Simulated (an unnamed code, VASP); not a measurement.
# Two plane-wave programs on SnH

```
Sn H
1.0
     4.72725    0.00000    0.00000
    -2.36363    4.09392    0.00000
     0.00000    0.00000    5.71437
Sn H
2 2
Direct
  0.66667 0.33333 0.92911
  0.33333 0.66667 0.07089
  0.66667 0.33333 0.62491
  0.33333 0.66667 0.37509
```

Alike in both runs: functional PBE; k mesh 12 × 12 × 6; occupations gaussian, width 0.01 eV; no spin polarisation.

The unnamed code relaxed the structure, and its values are those at the end. VASP's run is a single point on that final structure, the one shown.

|  | VASP | unnamed code |
| --- | --- | --- |
| version | VASP 6.6.1 | unnamed code |
| potentials or method | VASP PAW PBE potentials, release 64 (Sn_d, H) | scalar-relativistic, plane waves, PAW |
| plane-wave cutoff (eV) | 520 | 420 |
| valence electrons in the cell | 30 | 30 |

|  | VASP | unnamed code | unnamed code less VASP |
| --- | --- | --- | --- |
| gap on the k mesh at the Fermi level (eV) | 0.14 | 0.14 | +0.002 |
| least direct gap on the mesh (eV) | 0.14 | 0.14 | +0.002 |
| pressure (GPa) | -0.1 | 0.0 | +0.09 |
| rms of the force components (eV/Å) | 0.009 | 0.000 | -0.0090 |

The functional is the same, so the differences come from potentials, cutoffs and numerics.

Time and hardware:

|  | unnamed code | VASP |
| --- | --- | --- |
| wall time | 24 s | not given |
| run on | 1 thread | 1 core |
| processor | Intel Xeon Platinum 8259CL (Skylake/Cascade Lake) | AMD EPYC 9R45 (Zen 5) |
| launch command | `dft run input.yaml --threads 1 --pin off --max-ram 2560MiB --backend cpu --events-out ev --progress --plain --runs-dir out` | `mpirun -np 1 vasp_std > vasp.out` |

Each time is that of a single run on a shared host, so it is rough. The unnamed code's time covers its whole relaxation, of 2 steps. The unnamed code was a development build.
